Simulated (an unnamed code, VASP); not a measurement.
Two plane-wave programs on TiO2

```
CELL_PARAMETERS angstrom
9.52233 -0.00001 -0.00008
0.00000 2.97589 0.00000
-0.00004 0.00000 4.97009
ATOMIC_POSITIONS crystal
Ti 0.13782 0.25003 0.91929
Ti 0.86218 0.75001 0.08071
Ti 0.36217 0.74998 0.41930
Ti 0.63782 0.24997 0.58070
O 0.26669 0.25000 0.63401
O 0.73330 0.75000 0.36598
O 0.23330 0.75000 0.13400
O 0.76670 0.25000 0.86599
O 0.96951 0.25001 0.20323
O 0.03049 0.75001 0.79678
O 0.53050 0.75000 0.70322
O 0.46950 0.25000 0.29680
```

Change from the starting cell: atom 6 moved 0.30 Å; relaxed back.

Alike in both runs: functional PBE; k mesh 4 × 8 × 4; occupations gaussian, width 0.05 eV; no spin polarisation.

The unnamed code relaxed the structure, and its values are those at the end. VASP's run is a single point on that final structure, the one shown.

|  | VASP | unnamed code |
| --- | --- | --- |
| version | VASP 6.6.1 | unnamed code |
| potentials or method | VASP PAW PBE potentials, release 64 (Ti_sv, O) | scalar-relativistic, plane waves, PAW |
| plane-wave cutoff (eV) | 600 | 420 |
| valence electrons in the cell | 96 | 96 |

The unnamed code gave:

```
gap on the k mesh at the Fermi level (eV) : 2.57
least direct gap on the mesh (eV)         : 2.71
pressure (GPa)                            : 0.0
rms of the force components (eV/Å)        : 0.000
```

Q: What did VASP give for the same quantities?

A: gap on the k mesh at the Fermi level (eV): 2.55; least direct gap on the mesh (eV): 2.69; pressure (GPa): 0.5; rms of the force components (eV/Å): 0.028.

With one functional, cell and mesh, what is left measures potentials, basis and numerics.

Run times:

- unnamed code: 289 s of wall time on 2 threads of an Arm Neoverse V2, started by `dft run input.yaml --threads 2 --pin off --max-ram 5120MiB --backend cpu --events-out ev --progress --plain --runs-dir out`.

Each time is that of a single run on a host shared with other jobs, which can slow it. The unnamed code's time covers its whole relaxation, of 8 steps. The unnamed code was a development build.
